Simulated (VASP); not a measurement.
Input of a VASP 6.6.1 run:

The input INCAR:

```
  PREC = Accurate
  ENCUT = 520
  EDIFF = 1E-6
  ISMEAR = 0
  SIGMA = 0.02
  LREAL = F
  LASPH = T
  NELM = 120
  ALGO = Normal
  ISIF = 2
  LWAVE = F
  LCHARG = F
  LDIPOL = T
  IDIPOL = 3
  DIPOL = 0.5 0.5 0.500
  GGA = CA
  NBANDS = 16
  GGA_COMPAT = F
  NELMDL = -8
```

Contents of KPOINTS:

```
Automatic mesh
0
Gamma
  12 12 1
```

Contents of POSCAR:

```
GaN
1.0
    3.3430000000      0.0000000000      0.0000000000
   -1.6715000000      2.8951229249      0.0000000000
    0.0000000000      0.0000000000     28.0000000000
Ga N
1 1
Direct
    0.3333333333      0.6666666667      0.5051071429
    0.6666666667      0.3333333333      0.4948928571
```

Potentials or basis: VASP PAW LDA potentials, release 64 (Ga_d, N).

The run is started by

```console
$ cat potpaw_LDA.64/Ga_d/POTCAR potpaw_LDA.64/N/POTCAR > POTCAR
$ mpirun -np 1 vasp_std > vasp.out
```

(1) Predict the largest force.

(2) Predict the band gap on the k mesh.

## Answers

(1) 1.355 eV/Å.

(2) 1.42 eV (least direct gap 1.85 eV).

Run time: the LDA single point behind this (2 atoms in its input) took 2.9 min of wall time on one MPI rank of Intel Xeon 8481C. The host was shared with other jobs.
